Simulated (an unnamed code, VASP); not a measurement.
# Two plane-wave programs on Ga4O

```
CELL_PARAMETERS angstrom
-2.45724 2.45724 3.49277
2.45724 -2.45724 3.49277
2.45724 2.45724 -3.49277
ATOMIC_POSITIONS crystal
Ga 0.71217 0.71217 0.00000
Ga 0.50000 0.00000 0.50000
Ga 0.00000 0.50000 0.50000
Ga 0.28783 0.28783 0.00000
O 0.00000 0.00000 0.00000
```

Alike in both runs: task relaxation of cell and atoms; functional PBE; k mesh 12 × 12 × 12; occupations gaussian, width 0.1 eV; no spin polarisation.

|  | VASP | unnamed code |
| --- | --- | --- |
| version | VASP 6.6.1 | unnamed code |
| potentials or method | VASP PAW PBE potentials, release 64 (Ga_d, O) | scalar-relativistic, plane waves, PAW |
| plane-wave cutoff (eV) | 600 | 420 |
| valence electrons in the cell | 58 | 58 |

```csv
,VASP,unnamed code,unnamed code less VASP
"gap on the k mesh at the Fermi level, each at its own relaxed structure (eV)",none,none,-
relaxed volume (Å³/atom),16.92,16.93,+0.008
relaxed length of the cell vector where the two differ most in proportion (Å),4.920,4.920,-0.0009
```

A gap of «none» marks a metal or a gap that the smearing closes.

How long it took:

- unnamed code: 5.4 min of wall time on 1 thread of an Intel Xeon at 2.5 GHz (Skylake/Cascade Lake), started by `dft run input.yaml --threads 1 --pin off --max-ram 2560MiB --backend cpu --events-out ev --progress --plain --runs-dir out`.

Each time is that of a single run on a shared host, so it is rough. The unnamed code's time covers its whole relaxation, of 6 steps. The unnamed code was a development build.
